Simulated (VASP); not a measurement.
# H2W4S8O in VASP: single point with PBE+D3(BJ)

Aim: the single point of H2W4S8O with PBE+D3(BJ).

All numbers are computed with VASP 6.6.1; they aren't measurements. Logs are shortened: lines on timing, memory, paths and dates and some standing lists are left out, and cuts for length are marked.

### Step 1. The cell of the first run

The cell holds a slab with vacuum, 15 atoms: a = 6.360 Å, b = 6.360 Å, c = 14.150 Å, α = 90.00°, β = 90.00°, γ = 120.00°.

### Step 2. Single point, PBE+D3(BJ)

The input, INCAR:

```
SYSTEM = H2W4S8O
PREC = Accurate ; ENCUT = 520
EDIFF = 1E-6 ; ISMEAR = 0
SIGMA = 0.05 ; LREAL = .False.
LASPH = .True. ; NELM = 120
ALGO = Normal ; ISIF = 2
LWAVE = .False. ; LCHARG = .True.
GGA = PE ; IVDW = 12
LELF = .True. ; LVHAR = .True.
NBANDS = 69 ; GGA_COMPAT = .False.
NELMDL = -8
```

The input, KPOINTS:

```
regular mesh
0
Gamma
  2 2 1
  0 0 0
```

The input, POSCAR:

```
H2W4S8O
1.0
    6.3600000000      0.0000000000      0.0000000000
   -3.1800000000      5.5079220000      0.0000000000
    0.0000000000      0.0000000000     14.1500000000
W S O H
4 8 1 2
Direct
   -0.0248698546     -0.0208132940      0.1577734276
   -0.0244902591      0.4787600478      0.1578346290
    0.4762609094     -0.0209420177      0.1573730742
    0.4758360206      0.4795220412      0.1577620495
    0.3094077220      0.1453965761      0.2678809187
    0.3088581678      0.1459477821      0.0471488339
    0.3092188886      0.6463695383      0.2682754770
    0.3087853650      0.6454301640      0.0469662898
    0.8084274311      0.1455781327      0.2684762544
    0.8093671610      0.1460151396      0.0467938516
    0.8090884262      0.6458255945      0.2685057951
    0.8090640998      0.6457992688      0.0471504594
    1.1361073514      0.2848395457      0.4768650883
    1.2257452506      0.2367442749      0.4348221201
    1.2492574950      0.4549024115      0.4896579505
```

Potentials or basis: VASP PAW PBE potentials, release 64 (W_sv, S, O, H).

Started as:

```console
cat potpaw_PBE.64/W_sv/POTCAR potpaw_PBE.64/S/POTCAR potpaw_PBE.64/O/POTCAR potpaw_PBE.64/H/POTCAR > POTCAR
mpirun -np 1 vasp_std > vasp.out
```

OUTCAR:

```text
SYSTEM = H2W4S8O
   PREC = Accurate
   ENCUT = 520
   EDIFF = 1E-6
   ISMEAR = 0
   LREAL = .False.
   LASPH = .True.
   NELM = 120
   ISIF = 2
   GGA = PE
   IVDW = 12
   NELMDL = -8
 IVDW          = 12

 ion  position               nearest neighbor table
   1  0.975  0.979  0.158-   5 2.41   9 2.41  10 2.41  12 2.41  11 2.41   6 2.41   3 3.17   2 3.18
                             4 3.18   4 3.18   2 3.18   3 3.19
   2  0.976  0.479  0.158-   9 2.41   7 2.41  11 2.41  12 2.41  10 2.41   8 2.41   1 3.18   3 3.18
                             4 3.18   4 3.18   3 3.18   1 3.18
   3  0.476  0.979  0.157-   5 2.41  10 2.41   8 2.41   9 2.41   7 2.41   6 2.41   1 3.17   4 3.18
                             2 3.18   2 3.18   4 3.18   1 3.19
   4  0.476  0.480  0.158-   5 2.41  12 2.41   7 2.41   8 2.41  11 2.41   6 2.41   3 3.18   1 3.18
                             2 3.18   2 3.18   1 3.18   3 3.18
   5  0.309  0.145  0.268-   3 2.41   4 2.41   1 2.41
   6  0.309  0.146  0.047-   3 2.41   4 2.41   1 2.41
   7  0.309  0.646  0.268-   4 2.41   3 2.41   2 2.41
   8  0.309  0.645  0.047-   3 2.41   4 2.41   2 2.41
   9  0.808  0.146  0.268-   3 2.41   2 2.41   1 2.41
  10  0.809  0.146  0.047-   3 2.41   1 2.41   2 2.41
  11  0.809  0.646  0.269-   4 2.41   2 2.41   1 2.41
  12  0.809  0.646  0.047-   4 2.41   1 2.41   2 2.41
  13  0.136  0.285  0.477-  15 0.97  14 0.97
  14  0.226  0.237  0.435-  13 0.97
  15  0.249  0.455  0.490-  13 0.97

  LATTYP: Found a hexagonal cell.
 ALAT       =     6.3600000000
 C/A-ratio  =     2.2248427673

  Lattice vectors:

 A1 = (   6.3600000000,   0.0000000000,   0.0000000000)
 A2 = (  -3.1800000000,   5.5079220000,   0.0000000000)
 A3 = (   0.0000000000,   0.0000000000,  14.1500000000)

Analysis of symmetry for initial positions (statically):
=====================================================================
 Subroutine PRICEL returns:
 Original cell was already a primitive cell.

 Routine SETGRP: Setting up the symmetry group for a
 hexagonal supercell.

 Subroutine GETGRP returns: Found  1 space group operations
 (whereof  1 operations were pure point group operations)
 out of a pool of 24 trial point group operations.

The static configuration has the point symmetry C_1 .

Analysis of symmetry for dynamics (positions and initial velocities):
=====================================================================
 Subroutine PRICEL returns:
 Original cell was already a primitive cell.

[... 128 lines left out ...]
   EFERMI_NEDOS =   21; number of points for ismear=-14 and -15
   IALGO  =     38    algorithm
   IMIX   =      4    mixing-type and parameters
     AMIX     =   0.40;   BMIX     =  1.00
     AMIX_MAG =   1.60;   BMIX_MAG =  1.00
  volume/ion in A,a.u.               =      33.05       223.00
  Fermi-wavevector in a.u.,A,eV,Ry     =   0.997119  1.884282 13.527546  0.994247
  Thomas-Fermi vector in A             =   2.129254
   LORBIT       =      0    0 simple, 1 ext, 2 COOP (PROOUT), +10 PAW based schemes
   GGA     = PE    functional components
   LHFCALC =     F    Hartree Fock is set to
   AEXX    =    0.0000 exact exchange contribution
   IVDW    =    12    specifies the selected vdW correction
   LEPSILON=     F    determine dielectric tensor
   LRPA    =     F    only Hartree local field effects (RPA)
 non-spin polarized calculation
 Gauss-broadening in eV      SIGMA  =   0.05
  energy-cutoff  :      520.00
  volume of cell :      495.68
 maximum number of plane-waves:     13368
 NGX is ok and might be reduce to    48
   NGX = 23   NGY = 23   NGZ = 53

 number of electron     112.0000009 magnetization

 Free energy of the ion-electron system (eV)
  ---------------------------------------------------
  ext. energy  EPLUGINS =         0.00000000
  ---------------------------------------------------
  free energy    TOTEN  =      -109.18283579 eV

  energy without entropy =     -109.18283579  energy(sigma->0) =     -109.18283579

 E-fermi :   0.1482     XC(G=0):  -5.9291

 val. band max:       -0.2389439678   @ k =   0.0000   0.0000   0.0000
 cond. band min:       2.1075668462   @ k =   0.5000  -0.0000   0.0000
 fundamental gap:      2.3465108140
 Fermi energy:         0.1482029952

 k-point     1 :       0.0000    0.0000    0.0000
  band No.  band energies     occupation
      1     -74.2232      2.00000
      2     -74.2094      2.00000
      3     -74.2038      2.00000
      4     -74.2002      2.00000
      5     -38.6470      2.00000
      6     -38.6438      2.00000
[... 273 lines left out ...]
     67       3.2250      0.00000
     68       3.2390      0.00000
 [bands above 68 left out]

------------------------ aborting loop because EDIFF is reached ----------------------------------------

 Edisp (eV)   -3.85311

 E8    (eV) :    -1.6959

  FORCE on cell =-STRESS in cart. coord.  units (eV):
  Direction    XX          YY          ZZ          XY          YZ          ZX
  --------------------------------------------------------------------------------------
  -------------------------------------------------------------------------------------
  Total      -2.76024    -2.71982    -0.24866    -0.04734     0.05505    -0.02786
  in kB      -8.92188    -8.79123    -0.80373    -0.15302     0.17794    -0.09005
  external pressure =       -6.17 kB  Pullay stress =        0.00 kB

 VOLUME and BASIS-vectors are now :
 -----------------------------------------------------------------------------
  energy-cutoff  :      520.00
  volume of cell :      495.68
      direct lattice vectors                 reciprocal lattice vectors
     6.360000000  0.000000000  0.000000000     0.157232704  0.090778337  0.000000000
    -3.180000000  5.507922000  0.000000000     0.000000000  0.181556674  0.000000000
     0.000000000  0.000000000 14.150000000     0.000000000  0.000000000  0.070671378

 POSITION                                       TOTAL-FORCE (eV/Angst)
 -----------------------------------------------------------------------------------
      3.08801      5.39328      2.23249         0.000100     -0.007815      0.000096
      4.68179      2.63697      2.23336        -0.001014      0.007348     -0.002261
     -0.08438      5.39257      2.22683        -0.000272     -0.004866      0.004437
      1.50144      2.64117      2.23233         0.000221      0.005649     -0.002703
      1.50547      0.80083      3.79051        -0.002255      0.000816      0.001639
      1.50022      0.80387      0.66716        -0.000629      0.000333     -0.003356
     -0.08882      3.56015      3.79610        -0.000605     -0.002522      0.008832
     -0.08859      3.55498      0.66457        -0.000134     -0.000509     -0.003673
      4.67866      0.80183      3.79894         0.002096      0.000416      0.000808
      4.68325      0.80424      0.66213        -0.000017     -0.000015     -0.000969
      3.09208      3.55716      3.79936         0.000111      0.000261      0.004566
      3.09201      3.55701      0.66718        -0.000101      0.000199     -0.005347
     -0.04015      1.56887      6.74764        -0.052824     -0.036267      0.015936
      0.68289      1.30397      6.15273         0.064028     -0.060734     -0.059308
      0.13869      2.50557      6.92866        -0.008705      0.097705      0.041302
 -----------------------------------------------------------------------------------
    total drift:                               -0.000041      0.000479     -0.000374

  FREE ENERGIE OF THE ION-ELECTRON SYSTEM (eV)
  ---------------------------------------------------
  free  energy   TOTEN  =      -113.0359504844 eV

  energy  without entropy=     -113.0359504844  energy(sigma->0) =     -113.03595048
```

Wall time 6.9 min (1 thread of Intel Xeon (Emerald Rapids), shared host); peak memory 0.6 GiB.

What came out:

```yaml
Free_energy: -113.0360 eV
Largest_force: 0.106 eV/Å
Band_gap_on_the_k_mesh: 2.35 eV (least direct gap 2.89 eV)
Dispersion_energy_per_atom: -0.257 eV
```

Forces in eV/Å, atoms in the order of the input:
```
W    0.000 -0.008  0.000
W   -0.001  0.007 -0.002
W    0.000 -0.005  0.004
W    0.000  0.006 -0.003
S   -0.002  0.001  0.002
S   -0.001  0.000 -0.003
S   -0.001 -0.003  0.009
S    0.000 -0.001 -0.004
S    0.002  0.000  0.001
S    0.000  0.000 -0.001
S    0.000  0.000  0.005
S    0.000  0.000 -0.005
O   -0.053 -0.036  0.016
H    0.064 -0.061 -0.059
H   -0.009  0.098  0.041
```

Levels at points of the mesh, in eV from the valence-band top:
| k point | band 53 | band 54 | band 55 | band 56 | band 57 | band 58 | band 59 | band 60 |
| --- | --- | --- | --- | --- | --- | --- | --- | --- |
| (0.00, 0.00, 0.00) | -0.92 | -0.90 | -0.88 | 0.00 | 2.89 | 2.89 | 2.90 | 2.92 |
| (0.50, 0.00, 0.00) | -0.83 | -0.82 | -0.59 | -0.55 | 2.35 | 2.37 | 2.47 | 2.48 |
| (0.00, 0.50, 0.00) | -0.83 | -0.82 | -0.57 | -0.57 | 2.35 | 2.36 | 2.47 | 2.48 |
| (0.50, 0.50, 0.00) | -0.84 | -0.81 | -0.58 | -0.55 | 2.35 | 2.36 | 2.46 | 2.49 |

Caveat: the k points lie up to 0.57 Å⁻¹ apart; there is no dipole correction, which matters where the two faces differ; spin-orbit coupling is left out, which moves the levels of the heavy elements.
